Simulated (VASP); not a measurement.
# Sb (P6_3/mmc) in VASP: a series of runs, part 2 of 2

VASP 6.6.1. Earlier steps stand in the parts before.

## Step 4: Single point, PBE+D3(BJ) (strain +0.000 along x and y, +0.030 along z)

INCAR

```
SYSTEM = Sb
PREC = Accurate
ENCUT = 520
EDIFF = 1E-6
ISMEAR = 0
SIGMA = 0.15
LREAL = .False.
LASPH = .True.
NELM = 100
ALGO = Normal
ISIF = 2
LWAVE = .False.
LCHARG = .False.
GGA = PE
IVDW = 12
NBANDS = 12
```

KPOINTS

```
Automatic mesh
0
Gamma
  18 18 10
  0 0 0
```

POSCAR

```
Sb
1.0
    3.3690001795      0.0000000000      0.0000000000
   -1.6845000898      2.9176397408      0.0000000000
    0.0000000000      0.0000000000      5.4899000000
Sb
2
Direct
    0.3333333333      0.6666666667      0.2500000000
    0.6666666667      0.3333333333      0.7500000000
```

Potentials or basis: VASP PAW PBE potentials, release 64 (Sb).

Run with:

```bash
> cat potpaw_PBE.64/Sb/POTCAR > POTCAR
> mpirun -np 1 vasp_std > vasp.out
```

OUTCAR:

```text
SYSTEM = Sb
   PREC = Accurate
   ENCUT = 520
   EDIFF = 1E-6
   ISMEAR = 0
   LREAL = .False.
   LASPH = .True.
   NELM = 100
   ISIF = 2
   GGA = PE
   IVDW = 12
 IVDW          = 12

 ion  position               nearest neighbor table
   1  0.333  0.667  0.250-   2 3.36   2 3.36   2 3.36   2 3.36   2 3.36   2 3.36
   2  0.667  0.333  0.750-   1 3.36   1 3.36   1 3.36   1 3.36   1 3.36   1 3.36

  LATTYP: Found a hexagonal cell.
 ALAT       =     3.3690001795
 C/A-ratio  =     1.6295338995

  Lattice vectors:

 A1 = (   3.3690001795,   0.0000000000,   0.0000000000)
 A2 = (  -1.6845000898,   2.9176397408,   0.0000000000)
 A3 = (   0.0000000000,   0.0000000000,   5.4899000000)

Analysis of symmetry for initial positions (statically):
=====================================================================
 Subroutine PRICEL returns:
 Original cell was already a primitive cell.

 Routine SETGRP: Setting up the symmetry group for a
 hexagonal supercell.

 Subroutine GETGRP returns: Found 24 space group operations
 (whereof 12 operations were pure point group operations)
 out of a pool of 24 trial point group operations.

The static configuration has the point symmetry D_3d.
 The point group associated with its full space group is D_6h.

Analysis of symmetry for dynamics (positions and initial velocities):
=====================================================================
 Subroutine PRICEL returns:
 Original cell was already a primitive cell.

 Routine SETGRP: Setting up the symmetry group for a
 hexagonal supercell.

 Subroutine GETGRP returns: Found 24 space group operations
 (whereof 12 operations were pure point group operations)
 out of a pool of 24 trial point group operations.

The dynamic configuration has the point symmetry D_3d.
 The point group associated with its full space group is D_6h.

 Subroutine INISYM returns: Found 24 space group operations
 (whereof 12 operations are pure point group operations),
 and found     1 'primitive' translations

----------------------------------------------------------------------------------------
[... 124 lines left out ...]
 non-spin polarized calculation
 Gauss-broadening in eV      SIGMA  =   0.15
  energy-cutoff  :      520.00
  volume of cell :       53.96
 maximum number of plane-waves:      1480
 NGX is ok and might be reduce to    28

 number of electron      10.0000000 magnetization

 Free energy of the ion-electron system (eV)
  ---------------------------------------------------
  ext. energy  EPLUGINS =         0.00000000
  ---------------------------------------------------
  free energy    TOTEN  =        -7.73240901 eV

  energy without entropy =       -7.71865565  energy(sigma->0) =       -7.72553233

 E-fermi :   8.5226     XC(G=0): -10.2225

 val. band max:        8.5211130669   @ k =   0.3889   0.1667   0.0000
 cond. band min:       8.5249172021   @ k =   0.3333   0.0556   0.4000
 fundamental gap:      0.0038041352
 Fermi energy:         8.5225938205

 k-point     1 :       0.0000    0.0000    0.0000
  band No.  band energies     occupation
      1      -4.4103      2.00000
      2      -0.6455      2.00000
      3       2.6991      2.00000
      4      12.0407      0.00000
      5      12.0407      0.00000
      6      13.6625      0.00000
      7      13.6625      0.00000
      8      13.9171      0.00000
      9      16.1561      0.00000
     10      17.4239      0.00000
     11      18.4054      0.00000
     12      18.4054      0.00000
[... 331 lines left out ...]
 k-point    24 :       0.3889    0.1111    0.0000
  band No.  band energies     occupation
      1      -1.0867      2.00000
      2       0.7649      2.00000
      3       4.1880      2.00000
      4       5.9578      2.00000
      5       6.0762      2.00000
      6       7.7531      2.00000
      7       8.7978      0.00947
      8      10.9234      0.00000
      9      14.4456      0.00000
     10      14.6019      0.00000
     11      18.5304      0.00000
     12      19.0704      0.00000

 [... further k-points ...]

------------------------ aborting loop because EDIFF is reached ----------------------------------------

 Edisp (eV)   -1.04707

 E8    (eV) :    -0.4835

  FORCE on cell =-STRESS in cart. coord.  units (eV):
  Direction    XX          YY          ZZ          XY          YZ          ZX
  --------------------------------------------------------------------------------------
  -------------------------------------------------------------------------------------
  Total      -0.85551    -0.85551    -0.54510     0.00000    -0.00000     0.00000
  in kB     -25.40028   -25.40028   -16.18419     0.00000    -0.00000     0.00000
  external pressure =      -22.33 kB  Pullay stress =        0.00 kB

 VOLUME and BASIS-vectors are now :
 -----------------------------------------------------------------------------
  energy-cutoff  :      520.00
  volume of cell :       53.96
      direct lattice vectors                 reciprocal lattice vectors
     3.369000179  0.000000000  0.000000000     0.296823968  0.171371398  0.000000000
    -1.684500090  2.917639741  0.000000000     0.000000000  0.342742795  0.000000000
     0.000000000  0.000000000  5.489900000     0.000000000  0.000000000  0.182152680

 POSITION                                       TOTAL-FORCE (eV/Angst)
 -----------------------------------------------------------------------------------
     -0.00000      1.94509      1.37247        -0.000000     -0.000000      0.000000
      1.68450      0.97255      4.11742         0.000000      0.000000      0.000000
 -----------------------------------------------------------------------------------
    total drift:                               -0.000000      0.000000      0.000000

  FREE ENERGIE OF THE ION-ELECTRON SYSTEM (eV)
  ---------------------------------------------------
  free  energy   TOTEN  =        -8.7794769768 eV

  energy  without entropy=       -8.7657236122  energy(sigma->0) =       -8.77260029
```

Run time: 1.8 min. Hardware: 1 thread of AMD EPYC 7R13 (Zen 3), shared host; peak memory 0.24 GiB.

Results:

* Free energy: -8.7795 eV
* Pressure: -2.2 GPa
* Band gap on the k mesh: zero (bands 5 and 6 overlap by 7.56 eV)
* Dispersion energy per atom: -0.524 eV

Caveat: the cell differs from its parent crystal (strain +0.000 along x and y, +0.030 along z); spin-orbit coupling is left out, which moves the levels of the heavy elements.

## Step 5: Overview

```csv
cell,gap on the mesh (eV),pressure (GPa)
"a = 3.369, b = 3.369, c = 5.410 Å, angles 90.0, 90.0, 120.0°, 2 atoms",none,-1.3
"a = 3.420, b = 3.420, c = 5.250 Å, angles 90.0, 90.0, 120.0°, 2 atoms",none,-1.2
"a = 3.369, b = 3.369, c = 5.490 Å, angles 90.0, 90.0, 120.0°, 2 atoms",none,-2.2
```

Alike in all rows: task single point; level PBE+D3(BJ); potentials or basis VASP PAW PBE potentials, release 64 (Sb); no spin polarisation; k mesh 18 × 18 × 10; cutoff (eV) 520; smearing gaussian 0.15 eV.

Caveats: spin-orbit coupling is left out, which moves the levels of the heavy elements.

Total energies depend on the potentials used, so only differences within one code and one set of settings carry meaning.
